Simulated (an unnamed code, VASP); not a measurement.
## Ni in VASP and in the unnamed code

Contents of INCAR:

```
SYSTEM = Ni
PREC = Accurate
ENCUT = 520
EDIFF = 1E-6
ISMEAR = -1
SIGMA = 0.6
LREAL = .FALSE.
LASPH = .TRUE.
NELM = 150
ALGO = Normal
ISIF = 2
LWAVE = .FALSE.
LCHARG = .FALSE.
ISPIN = 2
MAGMOM = 0.607
LORBIT = 11
LMAXMIX = 4
GGA = CA
NBANDS = 15
```

The input KPOINTS:

```
Automatic mesh
0
G
  16 16 16
  0 0 0
```

File POSCAR:

```
Ni
1.0
    0.0000000000      1.7124646296      1.7124646296
    1.7124646296      0.0000000000      1.7124646296
    1.7124646296      1.7124646296      0.0000000000
Ni
1
Direct
    0.0000000000      0.0000000000      0.0000000000
```

Input for the unnamed code:

```yaml
crystal:
  lattice:
    - [0.0, 1.7124646296, 1.7124646296]
    - [1.7124646296, 0.0, 1.7124646296]
    - [1.7124646296, 1.7124646296, 0.0]
  atoms:
    - { symbol: Ni, position: [0.0, 0.0, 0.0], spin: 0.607 }
hamiltonian:
  xc: lda
  pseudopotentials:
    kind: paw
    paw:
      Ni: "pseudopotentials/Ni.paw"
basis:
  ecutwfc: 420
  fft_grid_basis: typed
kpoints:
  mp_grid: { grid: [16, 16, 16], shift: [0, 0, 0] }
magnetization:
  spin_polarized: true
scf:
  occupations: { method: fermi_dirac, width: 0.6 }
  lower_state_search: "off"
output:
  stress: true
```

Alike in both runs: task single point; functional LDA; k mesh 16 × 16 × 16; occupations fermi-dirac, width 0.6 eV; collinear spin.

```csv
,VASP,unnamed code
version,VASP 6.6.1,unnamed code
potentials or method,"VASP PAW LDA potentials, release 64 (Ni), cutoff 520 eV","plane waves (420 eV) with PAW, scalar-relativistic"
valence electrons in the cell,10,18
```

The unnamed code gave:

- pressure (GPa): 9.1
- net moment per atom (μB): 0.00

**Question.** What did VASP give for the same quantities?

**Answer.** Pressure (GPa): 9.0; net moment per atom (μB): 0.00.

LDA's correlation is that of Perdew and Zunger in VASP and of Perdew and Wang (1992) in the unnamed code. VASP's potentials hold 10 valence electrons a cell and the unnamed code's 18, so a difference there can come from the potentials and not from the codes. The unnamed code's warnings: seeded moment not kept.

Time and hardware:

- unnamed code: 2.8 s of wall time on 2 threads of an Arm Neoverse V2, started by `dft run input.yaml --threads 2 --pin off --max-ram 5120MiB --backend cpu --events-out ev --progress --plain --runs-dir out`.

Each time is that of a single run on a shared host, so it is rough. A time includes anything else that the run computed. The unnamed code was a development build.
